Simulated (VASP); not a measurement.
Write the native input for VASP 6.6.1 that does the following.

| Property | Result |
| --- | --- |
| Task | single point |
| Functional | PBEsol |
| Dispersion | D3(BJ) |
| Potentials or basis | VASP PAW PBE potentials, release 64 (Hf_pv, In_d, Si, O) |
| Cutoff | 520 eV |
| k mesh | 4 × 4 × 3 |
| Occupations | fermi-dirac, width 0.05 eV |
| Spin | no spin polarisation |
| Dipole correction | no |
| Further INCAR settings | ALGO = Normal; EDIFF = 1e-06; NBANDS = 63 |

The structure of HfIn4SiO6 lies in POSCAR:

```
HfIn4SiO6
1.0
    2.6666560079     -4.6175242551      0.0081729601
    2.6666560079      4.6175242551      0.0081729601
   -1.8446354947      0.0000000000      7.1064772266
Hf In Si O
1 4 1 6
Direct
    0.7882519127      0.2117480873      0.0000000000
    0.6209627521      0.3790372479      0.5000000000
    0.4548963875      0.5451036125      0.0000000000
    0.2855807067      0.7144192933      0.5000000000
    0.9579272762      0.0420727238      0.5000000000
    0.1215848301      0.8784151699      0.0000000000
    0.0603215280      0.1116636420      0.8615335164
    0.8883363580      0.9396784720      0.1384664836
    0.7935976727      0.5365178861      0.8615434892
    0.4634821139      0.2064023273      0.1384565108
    0.1551075266      0.6312090645      0.1383226494
    0.3687909355      0.8448924734      0.8616773506
```

The input as run:

INCAR

```
PREC = Accurate ; ENCUT = 520
EDIFF = 1E-6 ; ISMEAR = -1
SIGMA = 0.05 ; LREAL = F
LASPH = T ; NELM = 100
ALGO = Normal ; ISIF = 2
LWAVE = F ; LCHARG = F
GGA = PS ; IVDW = 12
NBANDS = 63
```

KPOINTS

```
regular mesh
0
Gamma
  4 4 3
```

Potentials or basis: VASP PAW PBE potentials, release 64 (Hf_pv, In_d, Si, O).

The run is started by

```bash
$ cat potpaw_PBE.64/Hf_pv/POTCAR potpaw_PBE.64/In_d/POTCAR potpaw_PBE.64/Si/POTCAR potpaw_PBE.64/O/POTCAR > POTCAR
$ mpirun -np 1 vasp_std > vasp.out
```

It gave:

```
Pressure                   : -0.4 GPa
Largest force              : 0.140 eV/Å
Band gap on the k mesh     : zero (bands 51 and 52 overlap by 1.26 eV)
Dispersion energy per atom : -0.228 eV
```

Caveat: the PAW data sets were made with another functional, which shifts forces and pressure a little; spin-orbit coupling is left out, which moves the levels of the heavy elements.

Wall time 3 min on 1 thread of Intel(R) Xeon(R) Platinum 8559C (Emerald Rapids), on a shared host, peak memory 0.39 GiB.
